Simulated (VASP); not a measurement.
Here is a VASP 6.6.1 calculation.

File INCAR:

```
SYSTEM = AcSe
PREC = Accurate ; ENCUT = 520
EDIFF = 1E-6 ; ISMEAR = 0
SIGMA = 0.05 ; LREAL = .False.
LASPH = .True. ; NELM = 100
ALGO = Normal ; ISIF = 2
LWAVE = .False. ; LCHARG = .False.
NBANDS = 25
```

KPOINTS

```
Automatic mesh
0
Gamma
  8 8 4
  0 0 0
```

POSCAR

```
AcSe
1.0
    4.3018559682      0.0000000000      0.0000000000
   -2.1509279841      3.7255165519      0.0000000000
    0.0000000000      0.0000000000      7.4933283444
Ac Se
2 2
Direct
    0.3333333333      0.6666666667      0.2500000000
    0.6666666667      0.3333333333      0.7500000000
    0.0000000000      0.0000000000      0.0000000000
    0.0000000000      0.0000000000      0.5000000000
```

Potentials or basis: VASP PAW LDA potentials, release 64 (Ac, Se).

Run with:

```console
$ cat potpaw_LDA.64/Ac/POTCAR potpaw_LDA.64/Se/POTCAR > POTCAR
$ mpirun -np 1 vasp_std > vasp.out
```

(1) Estimate the pressure.

(2) Predict the band gap on the k mesh.

## Answers

(1) -0.3 GPa.

(2) zero (bands 17 and 18 overlap by 1.04 eV).

Caveat: spin-orbit coupling is left out, which moves the levels of the heavy elements.

Run time: the LDA single point behind this (4 atoms in its input) needed 73 s of wall time on one MPI rank of Intel Xeon Platinum 8259CL (Skylake/Cascade Lake). The host was shared, so the time is rough.
